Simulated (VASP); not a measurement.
AlRu, 6 atoms in the cell. Symmetry: Cm, No. 8, monoclinic system. The conventional cell has a = 4.209 Å, b = 4.209 Å, c = 8.957 Å, α = 90.00°, β = 94.49°, γ = 90.00°. Al (site symmetry m) has 8 Ru at 2.58 Å and 6 Al at 2.98 to 3.06 Å within 3.4 Å. Within 3.4 Å of Al (site symmetry m) lie 8 Ru at 2.58 Å and 6 Al at 2.98 Å. Within 2.7 Å of Al (site symmetry m) lie 7 Ru at 2.05 to 2.67 Å. Within 2.7 Å of Ru (site symmetry m) lie 7 Al at 2.05 to 2.67 Å. Ru (site symmetry m) has 8 Al at 2.58 Å and 6 Ru at 2.98 Å within 3.4 Å. Ru (site symmetry m) has 8 Al at 2.58 Å and 6 Ru at 2.98 to 3.06 Å within 3.4 Å.  This cell differs from its parent crystal: the part above a cut slid along it.

```yaml
Program: VASP 6.6.1
Task: single point
Functional: PBEsol
Potentials_or_basis: VASP PAW PBE potentials, release 64 (Al, Ru_pv)
Cutoff: 520 eV
k_mesh: 20 × 20 × 7
Occupations: gaussian, width 0.15 eV
Spin: no spin polarisation
Dipole_correction: no
Further_INCAR_settings: ALGO = Fast; EDIFF = 1e-06; NBANDS = 34
```

Potentials or basis: VASP PAW PBE potentials, release 64 (Al, Ru_pv).

Launch:

```console
$ cat potpaw_PBE.64/Al/POTCAR potpaw_PBE.64/Ru_pv/POTCAR > POTCAR
$ mpirun -np 4 vasp_std > vasp.out
```

Hardware: 4 MPI ranks on Oxide Virtual Turin-like Processor (shared host).

Problem. Estimate the wall time of this run.

Solution. Wall time 14 min on 4 MPI ranks on Oxide Virtual Turin-like Processor, with other jobs on the host, peak memory 1.4 GiB a rank. Counts: scf iterations 18, k points 741.
